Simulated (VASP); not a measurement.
Crystal: Si5Ge.

```
Si Ge
1.0
     4.62620    0.00000    0.00000
    -2.31310    4.00641    0.00000
     0.00000    0.00000    5.58467
Si Ge
5 1
Direct
  0.50000 0.00000 0.50000
  0.00000 0.50000 0.50000
  0.50000 0.50000 0.50000
  0.00000 0.00000 0.66122
  0.00000 0.00000 0.33878
  0.00000 0.00000 0.00000
```

The cell was generated, and may not be a known phase.

```yaml
Program: VASP 6.6.1
Task: relaxation of cell and atoms
Functional: PBE
Potentials_or_basis: VASP PAW PBE potentials, release 64 (Si, Ge_d)
Cutoff: 500 eV
k_mesh: 4 × 4 × 3
Occupations: gaussian, width 0.2 eV
Spin: no spin polarisation
```

At the start: pressure 48.6 GPa; volume 17.25 Å³/atom.

Q: How do energy, volume and symmetry change on relaxing?

A: Over 12 steps the energy falls by 1169.1 meV/atom and the volume is 24.94 Å³/atom (+44.6 %); space group P6/mmm (No. 191, to 0.1 Å) before and after.

Step by step:
| step | energy change (eV) | largest force (eV/Å) | pressure (GPa) | volume (Å³) |
| --- | --- | --- | --- | --- |
| 1 | 0.0000 | 5.7684 | 48.61 | 103.51 |
| 2 | -5.6024 | 0.5264 | -6.89 | 197.29 |
| 3 | -6.7276 | 1.7868 | 0.95 | 147.06 |
| 4 | -6.7501 | 1.3820 | -1.34 | 156.53 |
| 5 | -6.7561 | 1.4300 | -1.07 | 155.20 |
| 6 | -6.9766 | 0.2747 | -0.83 | 152.78 |
| 7 | -7.0003 | 0.0319 | -0.56 | 151.90 |
| 8 | -7.0044 | 0.2881 | 0.13 | 150.08 |
| 9 | -7.0097 | 0.1660 | -0.21 | 150.91 |
| 10 | -7.0097 | 0.1823 | -0.18 | 150.82 |
| 11 | -7.0139 | 0.1158 | 0.07 | 150.12 |
| 12 | -7.0149 | 0.0698 | 0.25 | 149.65 |

Final structure:
```
Si Ge
1.0
     4.75234    0.00000    0.00000
    -2.37617    4.11565    0.00000
     0.00000    0.00000    7.65103
Si Ge
5 1
Cartesian
  0.0000 4.1156 3.8255
  3.5643 2.0578 3.8255
  1.1881 2.0578 3.8255
  0.0000 0.0000 5.2449
  0.0000 0.0000 2.4062
  2.3762 4.1156 0.0000
```

Caveat: the k points lie up to 0.38 Å⁻¹ apart in the final cell, too coarse for converged energies and pressures of a metal; the volume moved by over 15 % at a fixed basis, so the end points are rough; the relaxation stopped at a loose force limit of 0.08 eV/Å, so its end isn't a converged minimum.

Run time: the PBE cell relaxation behind this (6 atoms in its input) needed 4.3 min on one MPI rank of Intel Xeon 8481C. The command was `mpirun -np 1 vasp_std > vasp.out`. The host was shared, so the time is rough.
